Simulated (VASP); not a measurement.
# Co (P6_3/mmc) in VASP: notebook

Co is run at these levels: PBEsol, PBE, revPBE; tasks: relaxation of cell and atoms, single point.

Everything below comes from runs of VASP 6.6.1. Logs are shortened: lines on timing, memory, paths and dates and some standing lists are left out, and cuts for length are marked.

### 1 The cell of the first run

Symmetry: P6_3/mmc, No. 194, hexagonal system. Conventional cell: a = 2.472 Å, b = 2.472 Å, c = 4.021 Å, α = 90.00°, β = 90.00°, γ = 120.00°. Within 3.3 Å of Co (site symmetry -6m2) lie 12 Co at 2.47 Å.

### 2 Relaxation of cell and atoms, PBEsol, collinear spin, ferromagnetic start, target pressure 30 GPa, at which the enthalpy is minimised

The input, INCAR:

```
PREC = Accurate
ENCUT = 600
EDIFF = 1E-7
ISMEAR = -1
SIGMA = 0.05
LREAL = False
LASPH = True
NELM = 150
ALGO = Fast
ISIF = 3
LWAVE = False
LCHARG = False
ISPIN = 2
MAGMOM = 2 2
LORBIT = 11
LMAXMIX = 4
GGA = PS
IBRION = 2
NSW = 60
EDIFFG = -0.01
PSTRESS = 300.0
```

The input, KPOINTS:

```
regular mesh
0
Gamma
  12 12 7
```

The input, POSCAR:

```
Co
1.0
    2.4719999032      0.0000000000      0.0000000000
   -1.2359999516      2.1408147143      0.0000000000
    0.0000000000      0.0000000000      4.0211440800
Co
2
Direct
    0.6666666667      0.3333333333      0.7500000000
    0.3333333333      0.6666666667      0.2500000000
```

Potentials or basis: VASP PAW PBE potentials, release 64 (Co).

On the command line:

```
$ cat potpaw_PBE.64/Co/POTCAR > POTCAR
$ mpirun -np 1 vasp_std > vasp.out
```

OUTCAR:

```text
PREC = Accurate
   ENCUT = 600
   EDIFF = 1E-7
   ISMEAR = -1
   LREAL = False
   LASPH = True
   NELM = 150
   ISIF = 3
   ISPIN = 2
   LORBIT = 11
   GGA = PS
   IBRION = 2
   NSW = 60
   EDIFFG = -0.01
   PSTRESS = 300.0

 ion  position               nearest neighbor table
   1  0.667  0.333  0.750-   2 2.47   2 2.47   2 2.47   2 2.47   2 2.47   2 2.47
   2  0.333  0.667  0.250-   1 2.47   1 2.47   1 2.47   1 2.47   1 2.47   1 2.47

  LATTYP: Found a hexagonal cell.
 ALAT       =     2.4719999032
 C/A-ratio  =     1.6266764715

  Lattice vectors:

 A1 = (   2.4719999032,   0.0000000000,   0.0000000000)
 A2 = (  -1.2359999516,   2.1408147143,   0.0000000000)
 A3 = (   0.0000000000,   0.0000000000,   4.0211440800)

Analysis of symmetry for initial positions (statically):
=====================================================================
 Subroutine PRICEL returns:
 Original cell was already a primitive cell.

 Routine SETGRP: Setting up the symmetry group for a
 hexagonal supercell.

 Subroutine GETGRP returns: Found 24 space group operations
 (whereof 12 operations were pure point group operations)
 out of a pool of 24 trial point group operations.

The static configuration has the point symmetry D_3d.
 The point group associated with its full space group is D_6h.

Analysis of symmetry for dynamics (positions and initial velocities):
=====================================================================
 Subroutine PRICEL returns:
 Original cell was already a primitive cell.

 Routine SETGRP: Setting up the symmetry group for a
 hexagonal supercell.

 Subroutine GETGRP returns: Found 24 space group operations
 (whereof 12 operations were pure point group operations)
 out of a pool of 24 trial point group operations.

The dynamic configuration has the point symmetry D_3d.
 The point group associated with its full space group is D_6h.

Analysis of structural, dynamic, and magnetic symmetry:
=====================================================================
 Subroutine PRICEL returns:
 Original cell was already a primitive cell.

 Routine SETGRP: Setting up the symmetry group for a
 hexagonal supercell.

 Subroutine GETGRP returns: Found 24 space group operations
 (whereof 12 operations were pure point group operations)
 out of a pool of 24 trial point group operations.

The overall configuration has the point symmetry D_3d.
 The point group associated with its full space group is D_6h.

 Subroutine INISYM returns: Found 24 space group operations
 (whereof 12 operations are pure point group operations),
 and found     1 'primitive' translations

----------------------------------------------------------------------------------------

                                     Primitive cell

  volume of cell :      21.2803

  direct lattice vectors                    reciprocal lattice vectors
     2.471999903  0.000000000  0.000000000     0.404530760  0.233555943  0.000000000
    -1.235999952  2.140814714  0.000000000     0.000000000  0.467111887  0.000000000
     0.000000000  0.000000000  4.021144080     0.000000000  0.000000000  0.248685444

  length of vectors
     2.471999903  2.471999903  4.021144080     0.467111887  0.467111887  0.248685444

  position of ions in fractional coordinates (direct lattice)
     0.666666667  0.333333333  0.750000000
     0.333333333  0.666666667  0.250000000

  ion indices of the primitive-cell ions
   primitive index   ion index
                 1           1
                 2           2

----------------------------------------------------------------------------------------

 KPOINTS: regular mesh

Automatic generation of k-mesh.
 Grid dimensions read from file:
 generate k-points for:   12   12    7

 Generating k-lattice:

  Cartesian coordinates                     Fractional coordinates (reciprocal lattice)
     0.033710897  0.019462995  0.000000000     0.083333333 -0.000000000  0.000000000
     0.000000000  0.038925991  0.000000000     0.000000000  0.083333333  0.000000000
     0.000000000  0.000000000  0.035526492     0.000000000  0.000000000  0.142857143

  Length of vectors
     0.038925991  0.038925991  0.035526492

  Shift w.r.t. Gamma in fractional coordinates (k-lattice)
     0.000000000  0.000000000  0.000000000

 Subroutine IBZKPT returns following result:
 ===========================================

 Found     76 irreducible k-points:

 Following reciprocal coordinates:
            Coordinates               Weight
  0.000000  0.000000  0.000000      1.000000
  0.083333  0.000000  0.000000      6.000000
  0.166667  0.000000  0.000000      6.000000
  0.250000  0.000000  0.000000      6.000000
  0.333333  0.000000  0.000000      6.000000
  0.416667  0.000000  0.000000      6.000000
[... 16 lines left out ...]
  0.250000  0.000000  0.142857     12.000000
  0.333333  0.000000  0.142857     12.000000
 [... further k-points ...]
   k-points           NKPTS =     76   k-points in BZ     NKDIM =     76   number of bands    NBANDS=     15
   number of dos      NEDOS =    301   number of ions     NIONS =      2
   total plane-waves  NPLWV =  12800
   dimension x,y,z NGX =    20 NGY =   20 NGZ =   32
   dimension x,y,z NGXF=    40 NGYF=   40 NGZF=   64
   ions per type =               2
   NGX,Y,Z   is equivalent  to a cutoff of  13.45, 13.45, 13.23 a.u.
   NGXF,Y,Z  is equivalent  to a cutoff of  26.90, 26.90, 26.46 a.u.
 SYSTEM =  unknown system
   PREC   = accura    normal or accurate (medium, high low for compatibility)
   ISTART =      0    job   : 0-new  1-cont  2-samecut
   ICHARG =      2    charge: 1-file 2-atom 10-const
   ISPIN  =      2    spin polarized calculation?
   LNONCOLLINEAR =      F non collinear calculations
   LSORBIT =      F    spin-orbit coupling
   LASPH  =      T    aspherical Exc in radial PAW
   ENCUT  =  600.0 eV  44.10 Ry    6.64 a.u.   4.94  4.94  8.03*2*pi/ulx,y,z
   NELM   =    150;   NELMIN=  2; NELMDL= -5     # of ELM steps
   EDIFF  = 0.1E-06   stopping-criterion for ELM
   LREAL  =      F    real-space projection
   EDIFFG = -.1E-01   stopping-criterion for IOM
   NSW    =     60    number of steps for IOM
   IBRION =      2    ionic relax: 0-MD 1-quasi-New 2-CG
   NFREE  =      1    steps in history (QN), initial steepest desc. (CG)
   ISIF   =      3    stress and relaxation
   ISYM   =      2    0-nonsym 1-usesym 2-fastsym
   POTIM  = 0.5000    time-step for ionic-motion
   TEBEG  =    0.0;   TEEND  =   0.0 temperature during run
   PSTRESS=  300.0 pullay stress
   NELECT =      18.0000    total number of electrons
   NUPDOWN=      -1.0000    fix difference up-down
   EMIN   =  10.00;   EMAX   =-10.00  energy-range for DOS
   EFERMI =   0.00;   METHOD = LEGACY
   ISMEAR =    -1;   SIGMA  =   0.05  broadening in eV -4-tet -1-fermi 0-gaus
   EFERMI_NEDOS =   21; number of points for ismear=-14 and -15
   IALGO  =     68    algorithm
   IMIX   =      4    mixing-type and parameters
     AMIX     =   0.40;   BMIX     =  1.00
     AMIX_MAG =   1.60;   BMIX_MAG =  1.00
  volume/ion in A,a.u.               =      10.64        71.80
  Fermi-wavevector in a.u.,A,eV,Ry     =   1.548246  2.925761 32.614055  2.397065
  Thomas-Fermi vector in A             =   2.653224
   LORBIT       =     11    0 simple, 1 ext, 2 COOP (PROOUT), +10 PAW based schemes
   GGA     = PS    functional components
   LHFCALC =     F    Hartree Fock is set to
   AEXX    =    0.0000 exact exchange contribution
   IVDW    =     0    specifies the selected vdW correction
   LEPSILON=     F    determine dielectric tensor
   LRPA    =     F    only Hartree local field effects (RPA)
 conjugate gradient relaxation of ions
 spin polarized calculation
 RMM-DIIS sequential band-by-band and
  energy-cutoff  :      600.00
  volume of cell :       21.28
 maximum number of plane-waves:       744
 NGX is ok and might be reduce to    20

--------------------------------------- Ionic step        1  -------------------------------------------

 number of electron      17.9999997 magnetization       3.1835122

 Free energy of the ion-electron system (eV)
  ---------------------------------------------------
  ext. energy  EPLUGINS =         0.00000000
  ---------------------------------------------------
  free energy    TOTEN  =       -15.46109577 eV

  energy without entropy =      -15.44514487  energy(sigma->0) =      -15.45312032

------------------------ aborting loop because EDIFF is reached ----------------------------------------

  FORCE on cell =-STRESS in cart. coord.  units (eV):
  Direction    XX          YY          ZZ          XY          YZ          ZX
  --------------------------------------------------------------------------------------
  -------------------------------------------------------------------------------------
  Total       -0.7547826     -0.7547826     -1.1271294      0.0000000     -0.0000000      0.0000000
  in kB      -56.8270773    -56.8270773    -84.8608117      0.0000000     -0.0000000      0.0000000
  external PRESSURE =    -366.1716554 kB  Pullay stress =     300.0000000 kB
[... 257 lines left out ...]
  enthalpy is  TOTEN    =       -11.6236191341 eV   P V=        3.4105643527

--------------------------------------- Ionic step        8  -------------------------------------------

 number of electron      17.9999998 magnetization       0.0010743

 Free energy of the ion-electron system (eV)
  ---------------------------------------------------
  ext. energy  EPLUGINS =         0.00000000
  ---------------------------------------------------
  free energy    TOTEN  =       -15.01602925 eV

  energy without entropy =      -14.97930472  energy(sigma->0) =      -14.99766699

 E-fermi :  12.9764     XC(G=0): -14.7031

 val. band max:       12.9754710898   @ k =   0.1667   0.1667   0.4286
 cond. band min:      12.9824218705   @ k =   0.3333   0.0833   0.0000
 fundamental gap:      0.0069507807
 Fermi energy:        12.9764050017

 spin component 1

 k-point     1 :       0.0000    0.0000    0.0000
  band No.  band energies     occupation
      1       2.8340      1.00000
      2       7.1557      1.00000
      3      10.5897      1.00000
      4      10.6435      1.00000
      5      10.6435      1.00000
      6      11.0902      1.00000
      7      11.0902      1.00000
      8      11.5826      1.00000
      9      11.5826      1.00000
     10      12.6671      0.99794
     11      13.0833      0.10556
     12      13.0833      0.10556
     13      21.3766      0.00000
     14      36.2707      0.00000
     15      40.0377      0.00000
[... 399 lines left out ...]
      1       6.5156      1.00000
      2       8.1126      1.00000
      3       8.5529      1.00000
      4       9.5894      1.00000
      5      10.6316      1.00000
      6      10.7646      1.00000
      7      11.2047      1.00000
      8      12.5919      0.99954
      9      12.6753      0.99758
     10      12.6886      0.99684
     11      13.3094      0.00128
     12      18.5191      0.00000
     13      23.4947      0.00000
     14      25.3113      0.00000
     15      30.6834      0.00000

 [... further k-points ...]

 spin component 2

 k-point     1 :       0.0000    0.0000    0.0000
  band No.  band energies     occupation
      1       2.8340      1.00000
      2       7.1559      1.00000
      3      10.5902      1.00000
      4      10.6440      1.00000
      5      10.6440      1.00000
      6      11.0907      1.00000
      7      11.0907      1.00000
      8      11.5832      1.00000
      9      11.5832      1.00000
     10      12.6672      0.99794
     11      13.0840      0.10424
     12      13.0840      0.10424
     13      21.3769      0.00000
     14      36.2706      0.00000
     15      40.0662      0.00000
[... 443 lines left out ...]
  FREE ENERGIE OF THE ION-ELECTRON SYSTEM (eV)
  ---------------------------------------------------
  free  energy   TOTEN  =       -15.0160292546 eV

  energy  without entropy=      -14.9793047178  energy(sigma->0) =      -14.99766699

  enthalpy is  TOTEN    =       -11.6243404819 eV   P V=        3.3916887727

 reached required accuracy - stopping structural energy minimisation

 total charge

# of ion       s       p       d       tot
------------------------------------------
    1        0.570   0.703   7.414   8.686
    2        0.570   0.703   7.414   8.686
--------------------------------------------------
tot          1.139   1.405  14.827  17.372

 magnetization (x)

# of ion       s       p       d       tot
------------------------------------------
    1       -0.000  -0.000   0.001   0.001
    2       -0.000  -0.000   0.001   0.001
--------------------------------------------------
tot         -0.000  -0.000   0.001   0.001
```

Wall time 7.4 min (1 thread of Intel Xeon 8259CL, shared host); peak memory 0.16 GiB.

What came out:

```
Free energy                                                : -15.0160 eV
Relaxed volume                                             : 9.06 Å³/atom
Relaxed cell                                               : a = 2.346 Å, b = 2.346 Å, c = 3.799 Å, α = 90.00°, β = 90.00°, γ = 120.00°
Space group after relaxing (to 0.1 Å)                      : P6_3/mmc (No. 194)
Energy change on relaxing (the run minimises the enthalpy) : +222.5 meV/atom
Ionic steps                                                : 8
Pressure after relaxing                                    : 30.0 GPa
Band gap on the k mesh                                     : zero (filled and empty bands overlap)
Net moment                                                 : 0.00 μB per cell
Valence electrons inside the program's atomic spheres      : Co 8.69
```

Stress tensor (GPa, compression positive):
```
30.12  0.00  0.00
 0.00 30.12  0.00
 0.00  0.00 29.88
```

Step by step:
| step | energy change (eV) | largest force (eV/Å) | pressure (GPa) | volume (Å³) |
| --- | --- | --- | --- | --- |
| 1 | 0.0000 | 0.0000 | -6.62 | 21.28 |
| 2 | 2.3840 | 0.0000 | 173.34 | 14.63 |
| 3 | 0.3432 | 0.0000 | 14.60 | 18.86 |
| 4 | 0.4117 | 0.0000 | 25.92 | 18.31 |
| 5 | 0.4432 | 0.0000 | 29.81 | 18.12 |
| 6 | 0.4546 | 0.0000 | 31.14 | 18.06 |
| 7 | 0.4269 | 0.0000 | 27.77 | 18.21 |
| 8 | 0.4451 | 0.0000 | 30.04 | 18.11 |

Final structure:
```
Co
1.0
     2.34632    0.00000    0.00000
    -1.17316    2.03198    0.00000
     0.00000    0.00000    3.79925
Co
2
Direct
  0.66667 0.33333 0.75000
  0.33333 0.66667 0.25000
```

Levels at points of the mesh, in eV from the Fermi level:
Spin up:
| k point | band 7 | band 8 | band 9 | band 10 | band 11 | band 12 |
| --- | --- | --- | --- | --- | --- | --- |
| (0.00, 0.00, 0.00) | -1.89 | -1.39 | -1.39 | -0.31 | 0.11 | 0.11 |
| (0.50, 0.00, 0.00) | -1.84 | 0.31 | 0.43 | 0.51 | 2.27 | 4.62 |
Spin down:
| k point | band 6 | band 7 | band 8 | band 9 | band 10 | band 11 | band 12 | band 13 |
| --- | --- | --- | --- | --- | --- | --- | --- | --- |
| (0.00, 0.00, 0.00) | -1.89 | -1.89 | -1.39 | -1.39 | -0.31 | 0.11 | 0.11 | 8.40 |
| (0.50, 0.00, 0.00) | -2.31 | -1.84 | 0.31 | 0.43 | 0.51 | 2.27 | 4.62 | 11.30 |

Caveat: the cell is relaxed towards a set pressure, so the run minimises the enthalpy, not the energy; the moments typed at the start vanished in this run; the PAW data sets were made with another functional, which shifts forces and pressure a little.

### 3 Single point, PBE, collinear spin, ferromagnetic start

The input, INCAR:

```
SYSTEM = Co
PREC = Accurate
ENCUT = 690
EDIFF = 1E-6
ISMEAR = 0
SIGMA = 0.022
LREAL = .FALSE.
LASPH = .TRUE.
NELM = 200
ALGO = Normal
ISIF = 2
LWAVE = .FALSE.
LCHARG = .TRUE.
ISPIN = 2
MAGMOM = 2 2
LORBIT = 11
LMAXMIX = 4
GGA = PE
LELF = .TRUE.
LVHAR = .TRUE.
NBANDS = 28
GGA_COMPAT = .FALSE.
```

The input, KPOINTS:

```
regular mesh
0
G
  12 12 7
  0 0 0
```

POSCAR is that of step 2.

Potentials or basis: VASP PAW PBE potentials, release 64 (Co_sv).

On the command line:

```
$ cat potpaw_PBE.64/Co_sv/POTCAR > POTCAR
$ mpirun -np 1 vasp_std > vasp.out
```

Run time: 1.9 min. Hardware: 1 thread of Intel Xeon Platinum 8488C (Sapphire Rapids), shared host; peak memory 0.21 GiB.

The run converged. Its results:

- Free energy: -14.2339 eV
- Pressure: 3.4 GPa
- Net moment: 3.22 μB per cell
- Site moments: Co +1.68 μB
- Valence electrons inside the program's atomic spheres: Co 15.07

Stress tensor (GPa, compression positive):
```
4.47 0.00 0.00
0.00 4.47 0.00
0.00 0.00 1.14
```

Levels at points of the mesh, in eV from the Fermi level:
Spin up:
```csv
k point,band 17,band 18,band 19,band 20,band 21,band 22
"(0.00, 0.00, 0.00)",-1.91,-0.79,-0.79,-0.23,6.41,22.07
"(0.50, 0.00, 0.00)",-0.57,-0.49,1.34,3.40,9.74,10.41
```
Spin down:
```csv
k point,band 13,band 14,band 15,band 16,band 17,band 18
"(0.00, 0.00, 0.00)",-0.97,-0.60,-0.60,-0.30,-0.14,-0.14
"(0.50, 0.00, 0.00)",-1.12,-1.09,-0.65,1.26,1.36,1.43
```

Caveat: the cell stands under pressure.

### 4 Single point, PBEsol, collinear spin, ferromagnetic start

This run uses another cell than the first one, of 10.16 Å³/atom.

The input, INCAR:

```
ALGO = Normal
EDIFF = 1E-6
ENCUT = 690
GGA = PS
GGA_COMPAT = False
ISIF = 2
ISMEAR = -1
ISPIN = 2
LASPH = True
LCHARG = False
LMAXMIX = 4
LORBIT = 11
LREAL = False
LWAVE = False
MAGMOM = 2 2
NBANDS = 28
NELM = 200
PREC = Accurate
SIGMA = 0.05
```

The input, KPOINTS:

```
k-points
0
Gamma
  12 12 7
```

The input, POSCAR:

```
Co
1.0
    2.4403245134      0.0000000000      0.0000000000
   -1.2201622567      2.1133830221      0.0000000000
    0.0000000000      0.0000000000      3.9387339055
Co
2
Direct
    0.6666666667      0.3333333333      0.7500000000
    0.3333333333      0.6666666667      0.2500000000
```

On the command line:

```
$ cat potpaw_PBE.64/Co_sv/POTCAR > POTCAR
$ mpirun -np 1 vasp_std > vasp.out
```

Run time: 2.3 min. Hardware: 1 thread of Intel Xeon Platinum 8375C at 2.90GHz (Ice Lake), shared host; peak memory 0.22 GiB.

Results (log left out):

* Free energy: -15.6306 eV
* Pressure: 3.3 GPa
* Net moment: 3.07 μB per cell
* Site moments: Co +1.59 μB
* Valence electrons inside the program's atomic spheres: Co 15.11

Levels at points of the mesh, in eV from the Fermi level:
Spin up:
```csv
k point,band 14,band 15,band 16,band 17,band 18,band 19,band 20,band 21,band 22,band 23
"(0.00, 0.00, 0.00)",-2.30,-2.30,-1.91,-1.91,-0.67,-0.67,-0.21,6.96,22.31,25.46
"(0.50, 0.00, 0.00)",-2.58,-2.21,-0.53,-0.41,-0.36,1.48,3.63,10.15,10.87,13.29
```
Spin down:
| k point | band 12 | band 13 | band 14 | band 15 | band 16 | band 17 | band 18 | band 19 |
| --- | --- | --- | --- | --- | --- | --- | --- | --- |
| (0.00, 0.00, 0.00) | -1.11 | -1.11 | -0.70 | -0.70 | -0.24 | -0.24 | -0.19 | 1.12 |
| (0.50, 0.00, 0.00) | -2.04 | -1.29 | -1.17 | -0.71 | 1.26 | 1.42 | 1.45 | 2.73 |

Caveat: the cell stands under pressure; the PAW data sets were made with another functional, which shifts forces and pressure a little.

(Part 1 of 2 ends here.)
